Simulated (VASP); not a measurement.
## V2SiN2: relaxation of cell and atoms with PBE

The system is V2SiN2.

```xyz
5
Lattice="4.1005 0.0000 0.0000 -2.0502 3.5511 0.0000 0.0000 0.0000 3.8509" Properties=species:S:1:pos:R:3 pbc="T T T"
V     0.0000    2.3674    0.0000
V     2.0502    1.1837    1.9254
Si    0.0000    0.0000    1.9254
N     0.0000    2.3674    1.9254
N     2.0502    1.1837    0.0000
```

```yaml
Program: VASP 6.6.1
Task: relaxation of cell and atoms
Functional: PBE
Potentials_or_basis: VASP PAW PBE potentials, release 64 (V_sv, Si, N)
Cutoff: 600 eV
k_mesh: 12 × 12 × 10
Occupations: gaussian, width 0.1 eV
Spin: no spin polarisation
Dipole_correction: no
Further_INCAR_settings: ALGO = Normal; EDIFF = 1e-06; IBRION = 2; EDIFFG = -0.01; NSW = 100; ISIF = 3
```

The relaxed volume is 11.28 Å³/atom. The relaxed cell is a = 4.116 Å, b = 4.116 Å, c = 3.844 Å, α = 90.00°, β = 90.00°, γ = 120.00° and the space group after relaxing (to 0.05 Å) is P-6m2 (No. 187). The energy gained by relaxing is 0.3 meV/atom and the ionic steps are 2. The pressure after relaxing is 0.0 GPa. The band gap on the k mesh is zero (band 20 reaches 9.71 eV, above the bottom of band 21 at 8.51 eV).

Step by step:
| step | energy change (eV) | largest force (eV/Å) | pressure (GPa) | volume (Å³) |
| --- | --- | --- | --- | --- |
| 1 | 0.0000 | 0.0000 | 0.55 | 56.07 |
| 2 | -0.0016 | 0.0000 | -0.02 | 56.39 |

Final structure:
```
V Si N
1.0
     4.11585    0.00000    0.00000
    -2.05792    3.56443    0.00000
     0.00000    0.00000    3.84351
V Si N
2 1 2
Direct
  0.33333 0.66667 0.00000
  0.66667 0.33333 0.50000
  0.00000 0.00000 0.50000
  0.33333 0.66667 0.50000
  0.66667 0.33333 0.00000
```

Levels at points of the mesh, in eV from the Fermi level:
| k point | band 18 | band 19 | band 20 | band 21 | band 22 | band 23 |
| --- | --- | --- | --- | --- | --- | --- |
| (0.00, 0.00, 0.00) | -1.09 | -1.09 | 0.44 | 0.44 | 0.71 | 0.71 |
| (0.50, 0.00, 0.00) | -1.64 | -1.29 | -0.88 | 0.14 | 0.70 | 0.77 |
| (0.00, 0.00, 0.50) | -1.95 | -0.45 | -0.45 | 0.71 | 0.71 | 1.85 |
| (0.50, 0.00, 0.50) | -1.31 | -0.94 | -0.06 | 0.58 | 1.45 | 1.51 |

Wall time 5.5 min on 1 thread of Intel(R) Xeon(R) Platinum 8259CL CPU @ 2.50GHz (Skylake/Cascade Lake) (shared host), peak memory 0.32 GiB.

Caveat: the run has no spin polarisation. With open d or f shells a metallic result of PBE can be an artefact of self-interaction; +U or a hybrid may open a gap.
